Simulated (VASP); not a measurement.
TiTe2, 3 atoms in the cell. The structure is trigonal, space group P-3m1 (No. 164). Conventional cell: a = 3.743 Å, b = 3.743 Å, c = 6.440 Å, α = 90.00°, β = 90.00°, γ = 120.00°. Ti (site symmetry -3m) has 6 Te at 2.74 Å and 6 Ti at 3.74 Å within 3.8 Å. Within 3.8 Å of Te (site symmetry 3m) lie 3 Ti at 2.74 Å and 9 Te at 3.74 Å. 

- Program: VASP 6.6.1
- Task: single point
- Functional: PBE
- Potentials or basis: VASP PAW PBE potentials, release 64 (Ti_sv, Te)
- Cutoff: 500 eV
- k mesh: 8 × 8 × 4
- Occupations: fermi-dirac, width 0.2 eV
- Spin: no spin polarisation
- Dipole correction: no
- Further INCAR settings: ALGO = Normal; EDIFF = 1e-06; NBANDS = 19

Potentials or basis: VASP PAW PBE potentials, release 64 (Ti_sv, Te).

The run is started by

```bash
$ cat potpaw_PBE.64/Ti_sv/POTCAR potpaw_PBE.64/Te/POTCAR > POTCAR
$ mpirun -np 1 vasp_std > vasp.out
```

Hardware: 1 thread of Intel(R) Xeon(R) Processor (Emerald Rapids), with other jobs on the host.

**Question.** How long does it take, and how much memory?

**Answer.** Wall time 54 s on 1 thread of Intel(R) Xeon(R) Processor (Emerald Rapids), with other jobs on the host, peak memory 0.21 GiB. Counts: scf iterations 16, k points 35.
